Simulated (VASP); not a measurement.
Here is a VASP 6.6.1 calculation.

File INCAR:

```
SYSTEM = ZnS
ALGO = Normal ; EDIFF = 1E-6
ENCUT = 520 ; GGA = CA
ISIF = 2 ; ISMEAR = 0
LASPH = .TRUE. ; LCHARG = .FALSE.
LREAL = .FALSE. ; LWAVE = .FALSE.
NBANDS = 16 ; NELM = 60
PREC = Accurate ; SIGMA = 0.05
```

KPOINTS

```
k-points
0
G
  10 10 10
  0 0 0
```

Contents of POSCAR:

```
ZnS
1.0
    0.0000000000      2.7046500000      2.7046500000
    2.7046500000      0.0000000000      2.7046500000
    2.7046500000      2.7046500000      0.0000000000
Zn S
1 1
Direct
    0.0000000000      0.0000000000      0.0000000000
    0.7630720570      0.7500000000      0.7500000000
```

Potentials or basis: VASP PAW LDA potentials, release 64 (Zn, S).

Command:

```bash
$ cat potpaw_LDA.64/Zn/POTCAR potpaw_LDA.64/S/POTCAR > POTCAR
$ mpirun -np 1 vasp_std > vasp.out
```

Task: What does it give for the largest force?

Result: 0.273 eV/Å.

Task: Predict the pressure.

Result: -4.5 GPa.

Task: Predict the band gap on the k mesh.

Result: 1.83 eV.

Forces on the atoms (eV/Å):
```
Zn   0.027  0.192  0.192
S   -0.027 -0.192 -0.192
```

Caveat: the cell differs from its parent crystal (all S atoms moved -0.050 Å, as atom 2 towards its neighbour atom 2 (S) at 3.825 Å); the cell stands under tension.

The LDA single point behind this (2 atoms in its input) took 52 s on one MPI rank of Intel Xeon 6975P-C (Granite Rapids). The host was shared, so the time is rough.
